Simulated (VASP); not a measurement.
# Co (Fm-3m) in VASP: further runs

The runs below take Co through relaxation of cell and atoms, single point, with BLYP.

Program: VASP 6.6.1. These are calculated values, not measurements. Logs are shortened: lines on timing, memory, paths and dates and some standing lists are left out, and cuts for length are marked.

## Step 1: The cell of the first run

It takes space group Fm-3m (No. 225, cubic). The conventional cell has a = 3.538 Å, b = 3.538 Å, c = 3.538 Å, α = 90.00°, β = 90.00°, γ = 90.00°. Co (site symmetry m-3m) has 12 Co at 2.50 Å within 3.3 Å.

## Step 2: Relaxation of cell and atoms, BLYP

File INCAR:

```
SYSTEM = Co
PREC = Accurate
ENCUT = 600
EDIFF = 1E-6
ISMEAR = -1
SIGMA = 0.1
LREAL = .False.
LASPH = .True.
NELM = 60
ALGO = Normal
ISIF = 3
LWAVE = .False.
LCHARG = .False.
GGA = B5
ALDAX = 1.0
AGGAX = 1.0
AGGAC = 1.0
ALDAC = 0.0
IBRION = 2
NSW = 80
EDIFFG = -0.01
```

File KPOINTS:

```
Automatic mesh
0
Gamma
  15 15 15
  0 0 0
```

File POSCAR:

```
Co
1.0
    0.0000000000      1.7691019796      1.7691019796
    1.7691019796      0.0000000000      1.7691019796
    1.7691019796      1.7691019796      0.0000000000
Co
1
Direct
    0.0000000000      0.0000000000      0.0000000000
```

Potentials or basis: VASP PAW PBE potentials, release 64 (Co).

Launch:

```console
$ cat potpaw_PBE.64/Co/POTCAR > POTCAR
$ mpirun -np 1 vasp_std > vasp.out
```

OUTCAR:

```text
SYSTEM = Co
   PREC = Accurate
   ENCUT = 600
   EDIFF = 1E-6
   ISMEAR = -1
   LREAL = .False.
   LASPH = .True.
   NELM = 60
   ISIF = 3
   GGA = B5
   IBRION = 2
   NSW = 80
   EDIFFG = -0.01

 ion  position               nearest neighbor table
   1  0.000  0.000  0.000-

  LATTYP: Found a face centered cubic cell.
 ALAT       =     3.5382039592

  Lattice vectors:

 A1 = (   0.0000000000,   1.7691019796,   1.7691019796)
 A2 = (   1.7691019796,   0.0000000000,   1.7691019796)
 A3 = (   1.7691019796,   1.7691019796,   0.0000000000)

Analysis of symmetry for initial positions (statically):
[... 33 lines left out ...]
                                     Primitive cell

  volume of cell :      11.0736

  direct lattice vectors                    reciprocal lattice vectors
     0.000000000  1.769101980  1.769101980    -0.282629269  0.282629269  0.282629269
     1.769101980  0.000000000  1.769101980     0.282629269 -0.282629269  0.282629269
     1.769101980  1.769101980  0.000000000     0.282629269  0.282629269 -0.282629269

  length of vectors
     2.501888013  2.501888013  2.501888013     0.489528254  0.489528254  0.489528254

  position of ions in fractional coordinates (direct lattice)
     0.000000000  0.000000000  0.000000000

  ion indices of the primitive-cell ions
   primitive index   ion index
                 1           1

----------------------------------------------------------------------------------------

 KPOINTS: Automatic mesh

Automatic generation of k-mesh.
 Grid dimensions read from file:
 generate k-points for:   15   15   15

 Generating k-lattice:

  Cartesian coordinates                     Fractional coordinates (reciprocal lattice)
    -0.018841951  0.018841951  0.018841951     0.066666667  0.000000000  0.000000000
     0.018841951 -0.018841951  0.018841951     0.000000000  0.066666667  0.000000000
     0.018841951  0.018841951 -0.018841951     0.000000000  0.000000000  0.066666667

  Length of vectors
     0.032635217  0.032635217  0.032635217

  Shift w.r.t. Gamma in fractional coordinates (k-lattice)
     0.000000000  0.000000000  0.000000000

 Subroutine IBZKPT returns following result:
 ===========================================

 Found    120 irreducible k-points:

 Following reciprocal coordinates:
            Coordinates               Weight
  0.000000  0.000000  0.000000      1.000000
  0.066667  0.000000  0.000000      8.000000
  0.133333  0.000000  0.000000      8.000000
  0.200000  0.000000  0.000000      8.000000
  0.266667  0.000000  0.000000      8.000000
  0.333333  0.000000  0.000000      8.000000
[... 16 lines left out ...]
  0.133333  0.133333  0.000000      6.000000
  0.200000  0.133333  0.000000     24.000000
 [... further k-points ...]
   k-points           NKPTS =    120   k-points in BZ     NKDIM =    120   number of bands    NBANDS=      8
   number of dos      NEDOS =    301   number of ions     NIONS =      1
   total plane-waves  NPLWV =   8000
   dimension x,y,z NGX =    20 NGY =   20 NGZ =   20
   dimension x,y,z NGXF=    40 NGYF=   40 NGZF=   40
   ions per type =               1
   NGX,Y,Z   is equivalent  to a cutoff of  13.29, 13.29, 13.29 a.u.
   NGXF,Y,Z  is equivalent  to a cutoff of  26.58, 26.58, 26.58 a.u.
 SYSTEM =  Co
   PREC   = accura    normal or accurate (medium, high low for compatibility)
   ISTART =      0    job   : 0-new  1-cont  2-samecut
   ICHARG =      2    charge: 1-file 2-atom 10-const
   ISPIN  =      1    spin polarized calculation?
   LNONCOLLINEAR =      F non collinear calculations
   LSORBIT =      F    spin-orbit coupling
   LASPH  =      T    aspherical Exc in radial PAW
   ENCUT  =  600.0 eV  44.10 Ry    6.64 a.u.   5.00  5.00  5.00*2*pi/ulx,y,z
   NELM   =     60;   NELMIN=  2; NELMDL= -5     # of ELM steps
   EDIFF  = 0.1E-05   stopping-criterion for ELM
   LREAL  =      F    real-space projection
   EDIFFG = -.1E-01   stopping-criterion for IOM
   NSW    =     80    number of steps for IOM
   IBRION =      2    ionic relax: 0-MD 1-quasi-New 2-CG
   NFREE  =      1    steps in history (QN), initial steepest desc. (CG)
   ISIF   =      3    stress and relaxation
   ISYM   =      2    0-nonsym 1-usesym 2-fastsym
   POTIM  = 0.5000    time-step for ionic-motion
   TEBEG  =    0.0;   TEEND  =   0.0 temperature during run
   PSTRESS=    0.0 pullay stress
   NELECT =       9.0000    total number of electrons
   NUPDOWN=      -1.0000    fix difference up-down
   EMIN   =  10.00;   EMAX   =-10.00  energy-range for DOS
   EFERMI =   0.00;   METHOD = LEGACY
   ISMEAR =    -1;   SIGMA  =   0.10  broadening in eV -4-tet -1-fermi 0-gaus
   EFERMI_NEDOS =   21; number of points for ismear=-14 and -15
   IALGO  =     38    algorithm
   IMIX   =      4    mixing-type and parameters
     AMIX     =   0.40;   BMIX     =  1.00
     AMIX_MAG =   1.60;   BMIX_MAG =  1.00
  volume/ion in A,a.u.               =      11.07        74.73
  Fermi-wavevector in a.u.,A,eV,Ry     =   1.527775  2.887077 31.757320  2.334097
  Thomas-Fermi vector in A             =   2.635625
   LORBIT       =      0    0 simple, 1 ext, 2 COOP (PROOUT), +10 PAW based schemes
   GGA     = B5    functional components
   LHFCALC =     F    Hartree Fock is set to
   AEXX    =    0.0000 exact exchange contribution
   IVDW    =     0    specifies the selected vdW correction
   LEPSILON=     F    determine dielectric tensor
   LRPA    =     F    only Hartree local field effects (RPA)
 conjugate gradient relaxation of ions
 non-spin polarized calculation
  energy-cutoff  :      600.00
  volume of cell :       11.07
 maximum number of plane-waves:       378
   NGX =  9   NGY =  9   NGZ =  9

--------------------------------------- Ionic step        1  -------------------------------------------

 number of electron       9.0000000 magnetization

 Free energy of the ion-electron system (eV)
  ---------------------------------------------------
  ext. energy  EPLUGINS =         0.00000000
  ---------------------------------------------------
  free energy    TOTEN  =        -5.89350638 eV

  energy without entropy =       -5.80988975  energy(sigma->0) =       -5.85169806

------------------------ aborting loop because EDIFF is reached ----------------------------------------

  FORCE on cell =-STRESS in cart. coord.  units (eV):
  Direction    XX          YY          ZZ          XY          YZ          ZX
  --------------------------------------------------------------------------------------
  -------------------------------------------------------------------------------------
  Total       -0.3665006     -0.3665006     -0.3665006      0.0000000     -0.0000000      0.0000000
  in kB      -53.0269498    -53.0269498    -53.0269498      0.0000000     -0.0000000      0.0000000
  external PRESSURE =     -53.0269498 kB  Pullay stress =       0.0000000 kB

 VOLUME and BASIS-vectors are now :
 -----------------------------------------------------------------------------
  energy-cutoff  :      600.00
  volume of cell :       11.07
      direct lattice vectors                 reciprocal lattice vectors
     0.000000000  1.769101980  1.769101980    -0.282629269  0.282629269  0.282629269
     1.769101980  0.000000000  1.769101980     0.282629269 -0.282629269  0.282629269
     1.769101980  1.769101980  0.000000000     0.282629269  0.282629269 -0.282629269
[... 36 lines left out ...]
 POSITION                                       TOTAL-FORCE (eV/Angst)
 -----------------------------------------------------------------------------------
      3.47565      3.47565      3.47565         0.000000      0.000000     -0.000000
 -----------------------------------------------------------------------------------
    total drift:                                0.000000      0.000000      0.000000

  FREE ENERGIE OF THE ION-ELECTRON SYSTEM (eV)
  ---------------------------------------------------
  free  energy   TOTEN  =        -5.8927418506 eV

  energy  without entropy=       -5.8157232399  energy(sigma->0) =       -5.85423255

--------------------------------------- Ionic step        3  -------------------------------------------

 number of electron       8.9999995 magnetization

 Free energy of the ion-electron system (eV)
  ---------------------------------------------------
  ext. energy  EPLUGINS =         0.00000000
  ---------------------------------------------------
  free energy    TOTEN  =        -5.89836832 eV

  energy without entropy =       -5.81799772  energy(sigma->0) =       -5.85818302

 E-fermi :  10.6524     XC(G=0): -12.8513

 val. band max:       10.6249496199   @ k =   0.3333   0.0667   0.0000
 cond. band min:      10.6589118846   @ k =  -0.4000   0.4667   0.0667
 fundamental gap:      0.0339622646
 Fermi energy:        10.6523888915

 k-point     1 :       0.0000    0.0000    0.0000
  band No.  band energies     occupation
      1       2.0357      2.00000
      2       8.8650      2.00000
      3       8.8650      2.00000
      4       8.8650      2.00000
      5      10.1043      1.99171
      6      10.1043      1.99171
      7      34.1526      0.00000
      8      38.5710      0.00000

 k-point     2 :       0.0667    0.0000    0.0000
  band No.  band energies     occupation
      1       2.2138      2.00000
      2       8.8107      2.00000
      3       8.9100      2.00000
      4       8.9100      2.00000
      5      10.0845      1.99319
      6      10.0845      1.99319
      7      33.7743      0.00000
      8      36.6916      0.00000
[... 221 lines left out ...]
 k-point    23 :       0.1333    0.1333    0.0000
  band No.  band energies     occupation
      1       2.9631      2.00000
      2       8.4900      2.00000
      3       9.1634      2.00000
      4       9.1634      2.00000
      5       9.7678      1.99971
      6      10.2387      1.96856
      7      33.2014      0.00000
      8      34.7549      0.00000

 k-point    24 :       0.2000    0.1333    0.0000
  band No.  band energies     occupation
      1       3.5622      2.00000
      2       8.3072      2.00000
      3       9.2606      2.00000
      4       9.3073      2.00000
      5       9.7074      1.99984
      6      10.3138      1.93452
      7      31.0319      0.00000
      8      33.6673      0.00000

 [... further k-points ...]
[... 5 lines left out ...]
  --------------------------------------------------------------------------------------
  -------------------------------------------------------------------------------------
  Total       -0.0017221     -0.0017221     -0.0017221      0.0000000      0.0000000      0.0000000
  in kB       -0.2557356     -0.2557356     -0.2557356      0.0000000      0.0000000      0.0000000
  external PRESSURE =      -0.2557356 kB  Pullay stress =       0.0000000 kB

 VOLUME and BASIS-vectors are now :
 -----------------------------------------------------------------------------
  energy-cutoff  :      600.00
  volume of cell :       10.79
      direct lattice vectors                 reciprocal lattice vectors
     0.000000000  1.753826615  1.753826615    -0.285090895  0.285090895  0.285090895
     1.753826615 -0.000000000  1.753826615     0.285090895 -0.285090895  0.285090895
     1.753826615  1.753826615  0.000000000     0.285090895  0.285090895 -0.285090895

 POSITION                                       TOTAL-FORCE (eV/Angst)
 -----------------------------------------------------------------------------------
      0.00000      0.00000      0.00000         0.000000      0.000000      0.000000
 -----------------------------------------------------------------------------------
    total drift:                                0.000000      0.000000      0.000000

  FREE ENERGIE OF THE ION-ELECTRON SYSTEM (eV)
  ---------------------------------------------------
  free  energy   TOTEN  =        -5.8983683206 eV

  energy  without entropy=       -5.8179977193  energy(sigma->0) =       -5.85818302

 reached required accuracy - stopping structural energy minimisation
```

Run time: 33 s. Hardware: 1 thread of Intel Xeon Platinum 8259CL at 2.50GHz (Skylake/Cascade Lake), shared host; peak memory 0.14 GiB.

Results:

```yaml
Free_energy: -5.8984 eV
Relaxed_volume: 10.79 Å³/atom
Relaxed_cell: a = 2.480 Å, b = 2.480 Å, c = 2.480 Å, α = 60.00°, β = 60.00°, γ = 60.00°
Space_group_after_relaxing_to_0.05_Å: Fm-3m (No. 225)
Energy_gained_by_relaxing: 4.9 meV/atom
Ionic_steps: 3
Pressure_after_relaxing: 0.0 GPa
```

The path:
```csv
step,energy change (eV),largest force (eV/Å),pressure (GPa),volume (Å³)
1,0.0000,0.0000,-5.30,11.07
2,0.0008,0.0000,6.36,10.50
3,-0.0049,0.0000,-0.03,10.79
```

Final structure:
```
Co
1.0
     0.00000    1.75383    1.75383
     1.75383    0.00000    1.75383
     1.75383    1.75383    0.00000
Co
1
Direct
  0.00000 0.00000 0.00000
```

Levels at points of the mesh, in eV from the Fermi level:
```
           k point  band 2  band 3  band 4  band 5  band 6  band 7
(0.00, 0.00, 0.00)   -1.79   -1.79   -1.79   -0.55   -0.55   23.50
```

Caveat: the PAW data sets were made with another functional, which shifts forces and pressure a little; the run has no spin polarisation. Spin polarisation is off, so any magnetic state and its effect on volume and gap are missing.

## Step 3: Single point, BLYP

This run uses another cell than the first one, of 10.80 Å³/atom, 0.975 times its volume.

File INCAR:

```
  PREC = Accurate
  ENCUT = 520
  EDIFF = 1E-6
  ISMEAR = -1
  SIGMA = 0.1
  LREAL = False
  LASPH = True
  NELM = 100
  ALGO = Normal
  ISIF = 2
  LWAVE = False
  LCHARG = False
  GGA = B5
  ALDAX = 1.0
  AGGAX = 1.0
  AGGAC = 1.0
  ALDAC = 0.0
  NBANDS = 10
```

File KPOINTS:

```
Automatic mesh
0
Gamma
  25 25 25
```

File POSCAR:

```
Co
1.0
    0.0000000000      1.7544681297      1.7544681297
    1.7544681297      0.0000000000      1.7544681297
    1.7544681297      1.7544681297      0.0000000000
Co
1
Direct
    0.0000000000      0.0000000000      0.0000000000
```

Potentials or basis: VASP PAW PBE potentials, release 64 (Co).

Launch:

```console
$ cat potpaw_PBE.64/Co/POTCAR > POTCAR
$ mpirun -np 1 vasp_std > vasp.out
```

Run time: 42 s. Hardware: 1 thread of Intel Xeon Platinum 8259CL at 2.50GHz (Skylake/Cascade Lake), shared host; peak memory 0.16 GiB.

It converged, with:

```
Free energy : -5.8979 eV
Pressure    : -0.1 GPa
```

Levels at points of the mesh, in eV from the Fermi level:
```
           k point  band 2  band 3  band 4  band 5  band 6  band 7
(0.00, 0.00, 0.00)   -1.79   -1.79   -1.79   -0.55   -0.55   23.49
```

Caveat: the PAW data sets were made with another functional, which shifts forces and pressure a little; the run has no spin polarisation.

(Continued in part 2 of 3.)
